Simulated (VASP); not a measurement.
# Si16N in VASP: single point with PBE

Aim: the single point of Si16N with PBE.

Everything below comes from runs of VASP 6.6.1. Logs are shortened: lines on timing, memory, paths and dates and some standing lists are left out, and cuts for length are marked.

## 1. The cell of the first run

The cell holds a slab with vacuum, 17 atoms: a = 7.702 Å, b = 6.365 Å, c = 19.753 Å, α = 90.00°, β = 90.00°, γ = 90.00°.

## 2. Single point, PBE, collinear spin, ferromagnetic start

Input file INCAR:

```
PREC = Accurate ; ENCUT = 520
EDIFF = 1E-6 ; ISMEAR = 0
SIGMA = 0.05 ; LREAL = Auto
LASPH = True ; NELM = 150
ALGO = Fast ; ISIF = 2
LWAVE = False ; LCHARG = False
ISPIN = 2 ; MAGMOM = 0 0 0 0 0 0 0 0 0 0 0 0 0 0 0 0 3
LORBIT = 11 ; LDIPOL = True
IDIPOL = 3 ; DIPOL = 0.5 0.5 0.320
GGA = PE ; NBANDS = 52
KPAR = 4
```

Input file KPOINTS:

```
regular mesh
0
Gamma
  4 4 1
```

Input file POSCAR:

```
Si16N
1.0
    7.7021644573      0.0000000000      0.0000000000
    0.0000000000      6.3646810416      0.0000000000
    0.0000000000      0.0000000000     19.7525435307
Si N
16 1
Direct
    0.0000000000      0.9370679285      0.2025055656
    0.5000000000      0.9370679285      0.2025055656
    0.0000000000      0.5629320715      0.2025055656
    0.5000000000      0.5629320715      0.2025055656
    0.2500000000      0.4370679285      0.2587875163
    0.7500000000      0.4370679285      0.2587875163
    0.2500000000      0.0629320715      0.2587875163
    0.7500000000      0.0629320715      0.2587875163
    0.2500000000      0.9333044702      0.3720589481
    0.7500000000      0.9333044702      0.3720589481
    0.2500000000      0.5666955298      0.3720589481
    0.7500000000      0.5666955298      0.3720589481
    0.0000000000      0.4259907582      0.4177964989
    0.5000000000      0.4259907582      0.4177964989
    0.0000000000      0.0740092418      0.4177964989
    0.5000000000      0.0740092418      0.4177964989
    0.1666666667      0.7593240915      0.4345987332
```

Potentials or basis: VASP PAW PBE potentials, release 64 (Si, N).

The run is started by

```bash
$ cat potpaw_PBE.64/Si/POTCAR potpaw_PBE.64/N/POTCAR > POTCAR
$ mpirun -np 4 vasp_std > vasp.out
```

OUTCAR:

```text
PREC = Accurate
   ENCUT = 520
   EDIFF = 1E-6
   ISMEAR = 0
   LREAL = Auto
   LASPH = True
   NELM = 150
   ISIF = 2
   ISPIN = 2
   LORBIT = 11
   GGA = PE

 ion  position               nearest neighbor table
   1  0.000  0.937  0.203-   7 2.36   8 2.36   3 2.38
   2  0.500  0.937  0.203-   7 2.36   8 2.36   4 2.38
   3  0.000  0.563  0.203-   5 2.36   6 2.36   1 2.38
   4  0.500  0.563  0.203-   5 2.36   6 2.36   2 2.38
   5  0.250  0.437  0.259-   3 2.36   4 2.36   7 2.38  11 2.38
   6  0.750  0.437  0.259-   3 2.36   4 2.36   8 2.38  12 2.38
   7  0.250  0.063  0.259-   1 2.36   2 2.36   5 2.38   9 2.38
   8  0.750  0.063  0.259-   1 2.36   2 2.36   6 2.38  10 2.38
   9  0.250  0.933  0.372-  17 1.78  16 2.31  15 2.31  11 2.33   7 2.38
  10  0.750  0.933  0.372-  15 2.31  16 2.31  12 2.33   8 2.38
  11  0.250  0.567  0.372-  17 1.86  14 2.31  13 2.31   9 2.33   5 2.38
  12  0.750  0.567  0.372-  13 2.31  14 2.31  10 2.33   6 2.38
  13  0.000  0.426  0.418-  15 2.24  12 2.31  11 2.31
  14  0.500  0.426  0.418-  16 2.24  12 2.31  11 2.31
  15  0.000  0.074  0.418-  13 2.24  10 2.31   9 2.31  17 2.40
  16  0.500  0.074  0.418-  14 2.24  10 2.31   9 2.31
  17  0.167  0.759  0.435-   9 1.78  11 1.86  15 2.40

  LATTYP: Found a simple orthorhombic cell.
 ALAT       =     6.3646810416
 B/A-ratio  =     1.2101414677
 C/A-ratio  =     3.1034616506

  Lattice vectors:

 A1 = (   0.0000000000,  -6.3646810416,   0.0000000000)
 A2 = (   7.7021644573,   0.0000000000,   0.0000000000)
 A3 = (   0.0000000000,   0.0000000000,  19.7525435307)

Analysis of symmetry for initial positions (statically):
=====================================================================
 Subroutine PRICEL returns:
 Original cell was already a primitive cell.

 Routine SETGRP: Setting up the symmetry group for a
 simple orthorhombic supercell.

 Subroutine GETGRP returns: Found  1 space group operations
 (whereof  1 operations were pure point group operations)
 out of a pool of  8 trial point group operations.

The static configuration has the point symmetry C_1 .

Analysis of symmetry for dynamics (positions and initial velocities):
=====================================================================
 Subroutine PRICEL returns:
 Original cell was already a primitive cell.

 Routine SETGRP: Setting up the symmetry group for a
 simple orthorhombic supercell.

 Subroutine GETGRP returns: Found  1 space group operations
 (whereof  1 operations were pure point group operations)
 out of a pool of  8 trial point group operations.

[... 179 lines left out ...]
  free energy    TOTEN  =       -84.31851704 eV

  energy without entropy =      -84.30415140  energy(sigma->0) =      -84.31133422

 E-fermi :  -1.1518     XC(G=0):  -3.9475

 val. band max:       -1.1672993692   @ k =   0.2500   0.2500   0.0000
 cond. band min:      -1.1503777239   @ k =   0.2500   0.2500   0.0000
 fundamental gap:      0.0169216453
 Fermi energy:        -1.1518399498

 spin component 1

 k-point     1 :       0.0000    0.0000    0.0000
  band No.  band energies     occupation
      1     -17.0856      1.00000
      2     -12.4846      1.00000
      3     -11.4239      1.00000
      4     -10.8032      1.00000
      5     -10.7149      1.00000
      6     -10.3471      1.00000
[... 479 lines left out ...]
     45       2.0833      0.00000
     46       2.3193      0.00000
 Fermi energy:        -1.1518399498

 spin component 2

 k-point     1 :       0.0000    0.0000    0.0000
  band No.  band energies     occupation
      1     -17.0775      1.00000
      2     -12.4808      1.00000
      3     -11.4199      1.00000
      4     -10.7998      1.00000
      5     -10.7115      1.00000
      6     -10.3391      1.00000
[... 479 lines left out ...]
     45       2.0875      0.00000
     46       2.3239      0.00000
 [bands above 46 left out]

------------------------ aborting loop because EDIFF is reached ----------------------------------------

 vacuum level on the upper side and lower side of the slab       (xc-potential included)        -0.085         0.077

  FORCE on cell =-STRESS in cart. coord.  units (eV):
  Direction    XX          YY          ZZ          XY          YZ          ZX
  --------------------------------------------------------------------------------------
  -------------------------------------------------------------------------------------
  Total        3.8899766     -0.1254100     -1.0039721      1.1591100     -0.2952797      0.3969435
  in kB        6.4364310     -0.2075058     -1.6611917      1.9178859     -0.4885755      0.6567904
  external PRESSURE =       1.5225778 kB  Pullay stress =       0.0000000 kB

 VOLUME and BASIS-vectors are now :
 -----------------------------------------------------------------------------
  energy-cutoff  :      520.00
  volume of cell :      968.31
      direct lattice vectors                 reciprocal lattice vectors
     7.702164457  0.000000000  0.000000000     0.129833634  0.000000000  0.000000000
     0.000000000  6.364681042  0.000000000     0.000000000  0.157117064  0.000000000
     0.000000000  0.000000000 19.752543531     0.000000000  0.000000000  0.050626391

 POSITION                                       TOTAL-FORCE (eV/Angst)
 -----------------------------------------------------------------------------------
      0.00000      5.96414      4.00000         0.003137     -0.655411      0.528491
      3.85108      5.96414      4.00000        -0.054047     -0.608523      0.441374
      0.00000      3.58288      4.00000         0.012584      0.652418      0.516485
      3.85108      3.58288      4.00000        -0.027962      0.611093      0.435786
      1.92554      2.78180      5.11171        -0.076887      0.373678     -0.744112
      5.77662      2.78180      5.11171        -0.020273     -0.040104     -0.509981
[... 9 lines left out ...]
      3.85108      0.47105      8.25254         0.166747      0.142344     -0.062673
      1.28369      4.83286      8.58443        -0.854264     -0.049997      0.014900
 -----------------------------------------------------------------------------------
    total drift:                                0.000043     -0.000001     -0.030269

  FREE ENERGIE OF THE ION-ELECTRON SYSTEM (eV)
  ---------------------------------------------------
  free  energy   TOTEN  =       -84.3185170448 eV

  energy  without entropy=      -84.3041514026  energy(sigma->0) =      -84.31133422

 vacuum level on the upper side and lower side of the slab         3.499         3.667

 total charge

# of ion       s       p       d       tot
------------------------------------------
    1        0.795   0.833   0.000   1.628
    2        0.795   0.834   0.000   1.629
    3        0.795   0.834   0.000   1.629
    4        0.795   0.833   0.000   1.629
    5        0.772   0.873   0.000   1.645
    6        0.762   0.889   0.000   1.651
[... 9 lines left out ...]
   16        0.795   0.891   0.000   1.685
   17        1.314   2.324   0.000   3.638
--------------------------------------------------
tot         13.796  16.352   0.000  30.148

 magnetization (x)

# of ion       s       p       d       tot
------------------------------------------
    1        0.000   0.001   0.000   0.001
    2        0.001   0.003   0.000   0.003
    3        0.000   0.001   0.000   0.002
    4        0.000   0.001   0.000   0.001
    5        0.000   0.000   0.000   0.000
    6        0.000   0.000   0.000   0.001
[... 9 lines left out ...]
   16        0.001   0.002   0.000   0.002
   17        0.001   0.004   0.000   0.005
--------------------------------------------------
tot          0.007   0.024   0.000   0.031
```

OSZICAR:

```text
N       E                     dE             d eps       ncg     rms          rms(c)
DAV:   1     0.365639838368E+03    0.36564E+03   -0.21816E+04  2080   0.957E+02
DAV:   2    -0.356432753336E+02   -0.40128E+03   -0.38621E+03  2936   0.178E+02
DAV:   3    -0.833818316107E+02   -0.47739E+02   -0.46195E+02  2752   0.584E+01
[... 31 lines left out ...]
RMM:  35    -0.843185106453E+02   -0.43051E-05   -0.22542E-06  1810   0.444E-03    0.347E-04
RMM:  36    -0.843185129141E+02   -0.22688E-05   -0.13978E-06  1675   0.355E-03    0.253E-04
RMM:  37    -0.843185146075E+02   -0.16934E-05   -0.13441E-06  1661   0.337E-03    0.209E-04
RMM:  38    -0.843185163134E+02   -0.17059E-05   -0.16068E-06  1742   0.356E-03    0.152E-04
RMM:  39    -0.843185170448E+02   -0.73136E-06   -0.13168E-06  1621   0.334E-03
   1 F= -.84318517E+02 E0= -.84311334E+02  d E =-.143656E-01  mag=     0.0776
```

It took 19 min on 4 MPI ranks of Oxide Virtual Turin-like, shared host; peak memory 1.6 GiB.

Results:

| Property | Result |
| --- | --- |
| Free energy | -84.3185 eV |
| Largest force | 1.465 eV/Å |
| Net moment | 0.08 μB per cell |
| Valence electrons inside the program's atomic spheres | Si 1.63, 1.65, 1.69, 1.67, 1.68 (each value once); N 3.64 |

Forces in eV/Å, atoms in the order of the input:
```
Si   0.003 -0.655  0.528
Si  -0.054 -0.609  0.441
Si   0.013  0.652  0.516
Si  -0.028  0.611  0.436
Si  -0.077  0.374 -0.744
Si  -0.020 -0.040 -0.510
Si  -0.081 -0.375 -0.694
Si  -0.014  0.034 -0.501
Si   0.418  1.400  0.112
Si  -0.043 -0.021 -0.117
Si  -0.076 -1.043  0.692
Si  -0.073 -0.003 -0.144
Si   0.408  0.921  0.056
Si   0.113 -0.074 -0.034
Si   0.198 -1.266  0.010
Si   0.167  0.142 -0.063
N   -0.854 -0.050  0.015
```

Levels at points of the mesh, in eV from the Fermi level:
Spin up:
| k point | band 31 | band 32 | band 33 | band 34 | band 35 | band 36 | band 37 | band 38 |
| --- | --- | --- | --- | --- | --- | --- | --- | --- |
| (0.00, 0.00, 0.00) | -0.70 | -0.57 | -0.42 | -0.19 | -0.17 | -0.07 | 0.18 | 0.88 |
| (0.50, 0.00, 0.00) | -1.18 | -0.77 | -0.57 | -0.52 | 0.49 | 0.61 | 0.79 | 0.97 |
| (0.00, 0.50, 0.00) | -1.14 | -1.00 | -0.81 | -0.59 | -0.18 | 0.07 | 0.17 | 0.61 |
| (0.50, 0.50, 0.00) | -1.04 | -0.72 | -0.49 | -0.27 | 0.01 | 0.10 | 0.21 | 0.46 |
Spin down:
```csv
k point,band 32,band 33,band 34,band 35,band 36,band 37
"(0.00, 0.00, 0.00)",-0.57,-0.42,-0.18,-0.16,-0.06,0.19
"(0.50, 0.00, 0.00)",-0.76,-0.56,-0.51,0.51,0.62,0.81
"(0.00, 0.50, 0.00)",-0.99,-0.80,-0.58,-0.17,0.08,0.18
"(0.50, 0.50, 0.00)",-0.71,-0.48,-0.27,0.02,0.12,0.22
```
